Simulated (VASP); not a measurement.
Runs of VASP 6.6.1 on W. The structure is that of space group Fm-3m (No. 225), or close to it. The cells are those of the table. 

```csv
task,cell,cutoff (eV),gap on the mesh (eV),pressure (GPa)
single point,"a = 2.914, b = 2.914, c = 2.871 Å, angles 60.5, 60.5, 59.0°, 1 atom",500,none,-23.1
electric field gradients,"a = 2.885, b = 2.885, c = 2.871 Å, angles 60.2, 60.2, 59.7°, 1 atom",400,none,-18.7
single point,"a = 2.842, b = 2.842, c = 2.813 Å, angles 60.3, 60.3, 59.3°, 1 atom",500,none,(a)
electric field gradients,"a = 2.900, b = 2.900, c = 2.928 Å, angles 59.7, 59.7, 60.7°, 1 atom",400,none,-25.3
electric field gradients,"a = 2.828, b = 2.828, c = 2.871 Å, angles 59.5, 59.5, 61.0°, 1 atom",400,none,-8.5
single point,"a = 2.842 Å, angles 61.3°, 1 atom",500,none,-16.1
electric field gradients,"a = 2.828, b = 2.828, c = 2.785 Å, angles 60.5, 60.5, 59.0°, 1 atom",400,none,(b)
single point,"a = 2.828, b = 2.828, c = 2.871 Å, angles 59.5, 59.5, 61.0°, 1 atom",500,none,-8.5
electric field gradients,"a = 2.914, b = 2.914, c = 2.957 Å, angles 59.5, 59.5, 61.0°, 1 atom",400,none,-29.1
electric field gradients,"a = 2.900, b = 2.900, c = 2.871 Å, angles 60.3, 60.3, 59.3°, 1 atom",400,none,-21.0
```

Alike in all rows: level LDA; potentials or basis VASP PAW LDA potentials, release 64 (W_sv); no spin polarisation; k mesh 14 × 14 × 14; smearing fermi-dirac 0.05 eV.

Task: Fill in the values left out.

Result: (a) -5.6; (b) 0.7.

Caveats: spin-orbit coupling is left out, which moves the levels of the heavy elements; the cell stands under tension (at least some runs); the stress differs along the axes, from -15 to -5 GPa (at least some runs); the stress differs along the axes, from -26 to -18 GPa (at least some runs); the stress differs along the axes, from -7 to -2 GPa (at least some runs); the stress differs along the axes, from -29 to -23 GPa (at least some runs); the stress differs along the axes, from -2 to 6 GPa (at least some runs).

A k mesh can miss the band edges, and the runs leave out spin-orbit coupling on W.

A gap of «none» marks levels without a gap at the run's occupations.

Cost: 10 timed runs behind this took 17 to 49 s of wall time each (median 31 s), on one MPI rank of Intel Xeon (Emerald Rapids) or Intel Xeon 8481C. Launch command: `mpirun -np 1 vasp_std > vasp.out`. The hosts were shared with other jobs, which can slow a run.
